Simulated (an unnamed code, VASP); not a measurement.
## Two plane-wave programs on CaTa2

```
Ca Ta
1.0
     4.94453    0.00000    0.00000
    -2.47226    4.28209    0.00000
     0.00000    0.00000    3.03835
Ca Ta
1 2
Cartesian
  0.0000 0.0000 0.0000
  0.0000 2.8547 1.5192
  2.4723 1.4274 1.5192
```

Alike in both runs: functional PBE; k mesh 6 × 6 × 4; occupations gaussian, width 0.1 eV; no spin polarisation.

The unnamed code relaxed the structure, and its values are those at the end. VASP's run is a single point on that final structure, the one shown.

```csv
,VASP,unnamed code
version,VASP 6.6.1,unnamed code
potentials or method,"VASP PAW PBE potentials, release 64 (Ca_sv, Ta_pv)","scalar-relativistic, plane waves, PAW"
plane-wave cutoff (eV),520,420
valence electrons in the cell,32,36
```

|  | VASP | unnamed code | unnamed code less VASP |
| --- | --- | --- | --- |
| gap on the k mesh at the Fermi level (eV) | none | none | - |
| pressure (GPa) | 0.2 | 0.1 | -0.09 |

A gap of «none» marks a metal or a gap that the smearing closes. With one functional, cell and mesh, what is left measures potentials, basis and numerics. VASP's potentials hold 32 valence electrons a cell and the unnamed code's 36, so a difference there can come from the potentials and not from the codes.

The k mesh is coarse, so the values compare programs but aren't converged. Neither program's run includes spin-orbit coupling.

How long it took:

|  | unnamed code | VASP |
| --- | --- | --- |
| wall time | 13 s | not given |
| run on | 1 thread | 1 core |
| processor | Intel Xeon 6975P-C (Granite Rapids) | Intel Xeon Platinum 8259CL (Skylake/Cascade Lake) |
| launch command | `dft run input.yaml --threads 1 --pin off --max-ram 2560MiB --backend cpu --events-out ev --progress --plain --runs-dir out` | `mpirun -np 1 vasp_std > vasp.out` |

Each run was timed once on a shared host, so it is rough. The unnamed code's time covers its whole relaxation, of 14 steps. The unnamed code was a development build.
